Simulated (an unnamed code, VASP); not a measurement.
# Two plane-wave programs on MoS2

```
S Mo
1.0
     3.24249    0.00000    0.00000
    -1.62125    2.80808    0.00000
     0.00000    0.00000   26.12000
S Mo
2 1
Direct
  0.66667 0.33333 0.29468
  0.66667 0.33333 0.41216
  0.33333 0.66667 0.35343
```

Alike in both runs: task single point; functional r2SCAN; k mesh 12 × 12 × 1; occupations gaussian, width 0.04 eV; no spin polarisation.

```csv
,VASP,unnamed code
version,VASP 6.6.1,unnamed code
potentials or method,"VASP PAW PBE potentials, release 64 (S, Mo_sv)","scalar-relativistic, plane waves, PAW"
plane-wave cutoff (eV),440,500
valence electrons in the cell,26,26
```

The unnamed code gave:

* gap on the k mesh at the Fermi level (eV): 1.25
* least direct gap on the mesh (eV): 1.56

Problem. Which values does VASP return?

Solution. gap on the k mesh at the Fermi level (eV): 1.26; least direct gap on the mesh (eV): 1.57.

VASP's potentials were made for PBE, not for r2SCAN. The unnamed code's warnings: xc potential rough in thin density.

Cost of the runs:

- unnamed code: 21 s of wall time on 2 threads of an Intel Xeon Platinum 8175M (Skylake/Cascade Lake), started by `dft run input.yaml --threads 2 --pin off --max-ram 5120MiB --backend cpu --events-out ev --progress --plain --runs-dir out`.

Each run was timed once on a shared host, so it is rough. A time includes anything else that the run computed. The unnamed code was a development build. These times show the scale of the cost.
